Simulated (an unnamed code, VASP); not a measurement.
**Two plane-wave programs on Li**

POSCAR

```
Li
1.0
    0.0000000000      2.2680600000      2.1689700000
    2.2680600000      0.0000000000      2.1689700000
    2.2680600000      2.2680600000      0.0000000000
Li
1
Direct
    0.0000000000      0.0000000000      0.0000000000
```

File INCAR.step1:

```
PREC = Accurate
ENCUT = 830
ISMEAR = 0
SIGMA = 0.15
LREAL = False
LASPH = True
NELM = 120
NBANDS = 8
GGA = PE
ALGO = Normal
EDIFF = 1E-5
LWAVE = True
LCHARG = False
GGA_COMPAT = False
```

The input INCAR.step2:

```
PREC = Accurate
ENCUT = 830
EDIFF = 1E-6
ISMEAR = 0
SIGMA = 0.15
LREAL = False
LASPH = True
NELM = 120
ALGO = Normal
ISIF = 2
LWAVE = False
LCHARG = True
METAGGA = R2SCAN
LMIXTAU = True
LELF = True
LVHAR = True
NBANDS = 8
ISTART = 1
GGA_COMPAT = False
```

Contents of KPOINTS:

```
Automatic mesh
0
Gamma
  18 18 18
```

Input for the unnamed code:

```yaml
crystal:
  lattice:
    - [0.0, 2.26806, 2.16897]
    - [2.26806, 0.0, 2.16897]
    - [2.26806, 2.26806, 0.0]
  atoms:
    - { symbol: Li, position: [0.0, 0.0, 0.0] }
basis:
  ecutwfc: 500
kpoints:
  mp_grid: { grid: [18, 18, 18] }
hamiltonian:
  xc: r2scan
scf:
  occupations: { method: gaussian, width: 0.15 }
output:
  forces: true
  stress: true
  eigenvalues: true
```

Change from the starting cell: strain +0.030 along x and y, -0.015 along z, atoms carried along.

Alike in both runs: task single point; functional r2SCAN; k mesh 18 × 18 × 18; occupations gaussian, width 0.15 eV; no spin polarisation.

|  | VASP | unnamed code |
| --- | --- | --- |
| version | VASP 6.6.1 | unnamed code |
| potentials or method | VASP PAW PBE potentials, release 64 (Li_sv) | scalar-relativistic, plane waves, PAW |
| plane-wave cutoff (eV) | 830 | 500 |
| valence electrons in the cell | 3 | 3 |

```tsv
	VASP	unnamed code	unnamed code less VASP
gap on the k mesh at the Fermi level (eV)	none	none	-
pressure (GPa)	-0.9	-0.7	+0.19
traceless stress, the component that is largest in VASP (GPa)	0.07	0.12	+0.049
```

VASP's potentials were made for PBE, not for r2SCAN. A gap of «none» marks a metal or a gap that the smearing closes.

Cost of the runs:

|  | unnamed code | VASP |
| --- | --- | --- |
| wall time | 11 s | not given |
| run on | 1 thread | 1 core |
| processor | Arm Neoverse V1 | virtual AMD Turin |
| launch command | `dft run input.yaml --threads 1 --pin off --max-ram 2560MiB --backend cpu --events-out ev --progress --plain --runs-dir out` | `mpirun -np 1 vasp_std > vasp.out` |

Each run was timed once on a host shared with other jobs, which can slow it. A time includes anything else that the run computed. The unnamed code was a development build. These times show the scale of the cost.
